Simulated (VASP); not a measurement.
The system is TePtS, a slab with vacuum.

```xyz
3
Lattice="3.7734 0.0000 0.0000 -1.8867 3.2352 0.0000 0.0000 0.0000 30.1058" Properties=species:S:1:pos:R:3 pbc="T T T"
Pt    0.0000    0.0014    9.0792
S     0.0000    2.1628   10.2906
Te    1.8867    1.0710    7.6302
```

This cell differs from its parent crystal: uniaxial y strain -1.0%.

Base run:

- Program: VASP 6.6.1
- Functional: r2SCAN
- Potentials or basis: VASP PAW PBE potentials, release 64 (Pt, S, Te)
- Cutoff: 520 eV
- k mesh: 12 × 12 × 1
- Occupations: gaussian, width 0.01 eV
- Spin: no spin polarisation

Its results: band gap on the k mesh 1.03 eV (least direct gap 1.58 eV); largest force 0.019 eV/Å.

The run is repeated on the same cell with these changes: functional from r2SCAN to HSE06; k mesh from 12 × 12 × 1 to 6 × 6 × 1. What comes out?

Band gap on the k mesh 1.39 eV (least direct gap 2.18 eV); largest force 0.354 eV/Å.

Several settings changed at once.

Caveats: the PAW data sets were made with another functional, which shifts forces and pressure a little; spin-orbit coupling is left out, which moves the levels of the heavy elements.

A k mesh can miss the band edges.

Wall times with 3 atoms in the input: r2SCAN single point, 17 min on one MPI rank of AMD EPYC 7R13 (Zen 3); HSE06 single point, 84 min on one MPI rank of virtual AMD Turin. Launch command: `mpirun -np 1 vasp_std > vasp.out`. Each time covers all that its run computed. The hosts were shared with other jobs, which can slow a run.
